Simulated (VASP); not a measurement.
A run of VASP 6.6.1 is set up as follows.

Contents of INCAR:

```
PREC = Accurate
ENCUT = 520
EDIFF = 1E-6
ISMEAR = -1
SIGMA = 0.05
LREAL = False
LASPH = True
NELM = 120
ALGO = Normal
ISIF = 2
LWAVE = False
LCHARG = False
GGA = PS
NBANDS = 44
NELECT = 62.0
GGA_COMPAT = False
```

KPOINTS

```
Automatic mesh
0
Gamma
  2 2 2
  0.5 0.5 0.5
```

File POSCAR:

```
K2MgTaO6
1.0
    7.9708780000      0.0000000000      0.0000000000
    0.0000000000      3.9854390000      0.0000000000
    0.0000000000      0.0000000000      3.9854390000
K Mg Ta O
2 1 1 6
Direct
    0.0103350000      0.9963840000      0.9916240000
    0.4950000000      0.9534130000      0.0507140000
    0.2664520000      0.5523900000      0.4640220000
    0.7751380000      0.5128390000      0.5170880000
    0.2394190000      0.4930490000      0.0268170000
    0.7792670000      0.5303770000      0.9161670000
    0.0100000000      0.5365510000      0.5059510000
    0.4958090000      0.5119580000      0.5166890000
    0.2555730000      0.9980080000      0.4927830000
    0.7642270000      0.9902220000      0.5058670000
```

Potentials or basis: VASP PAW PBE potentials, release 64 (K_sv, Mg, Ta_pv, O).

Run with:

```bash
$ cat potpaw_PBE.64/K_sv/POTCAR potpaw_PBE.64/Mg/POTCAR potpaw_PBE.64/Ta_pv/POTCAR potpaw_PBE.64/O/POTCAR > POTCAR
$ mpirun -np 1 vasp_std > vasp.out
```

Task: Estimate the largest force.

Result: 16.579 eV/Å.

Forces in eV/Å, atoms in the order of the input:
```
K     0.526   0.588   0.184
K     0.354   0.958  -0.971
Mg   -1.607  -3.707   4.135
Ta   -4.106  -2.687 -15.836
O    -0.414  -0.577  -3.704
O     0.069   0.134  15.806
O     3.070   0.033  -0.197
O     2.172  -0.510   0.495
O    -0.100   3.938   0.239
O     0.036   1.832  -0.149
```

Caveat: the k points lie up to 0.79 Å⁻¹ apart; the cell carries a net charge on a neutralising background, which shifts energy and pressure; the PAW data sets were made with another functional, which shifts forces and pressure a little.

The PBEsol single point behind this (10 atoms in its input) took 87 s (wall time) on one MPI rank of Intel Xeon 8481C. The host was shared with other jobs, which can slow a run.
